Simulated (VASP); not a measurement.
## Sn3Se: single point with PBE

The system is Sn3Se.

```
Sn Se
1.0
     0.00000    3.73314    3.73314
     3.73314    0.00000    3.73314
     3.73314    3.73314    0.00000
Sn Se
3 1
Direct
  0.25000 0.25000 0.25000
  0.75000 0.75000 0.75000
  0.50000 0.50000 0.50000
  0.00000 0.00000 0.00000
```

```
Program                : VASP 6.6.1
Task                   : single point
Functional             : PBE
Potentials or basis    : VASP PAW PBE potentials, release 64 (Sn_d, Se)
Cutoff                 : 500 eV
k mesh                 : 5 × 5 × 5
Occupations            : gaussian, width 0.1 eV
Spin                   : no spin polarisation
Dipole correction      : no
Further INCAR settings : ALGO = Normal; EDIFF = 1e-06; NBANDS = 32
```

| Quantity | Value |
| --- | --- |
| Pressure | 0.0 GPa |

Levels at points of the mesh, in eV from the Fermi level:
```csv
k point,band 22,band 23,band 24,band 25,band 26,band 27
"(0.00, 0.00, 0.00)",-2.82,-1.23,-1.23,-1.23,-0.50,-0.50
```

Wall time 45 s on 1 thread of Intel Xeon 8481C, with other jobs on the host, peak memory 0.24 GiB.

Caveat: this odd mesh misses L, so gap, dielectric constants and Born charges aren't listed; spin-orbit coupling is left out, which moves the levels of the heavy elements.
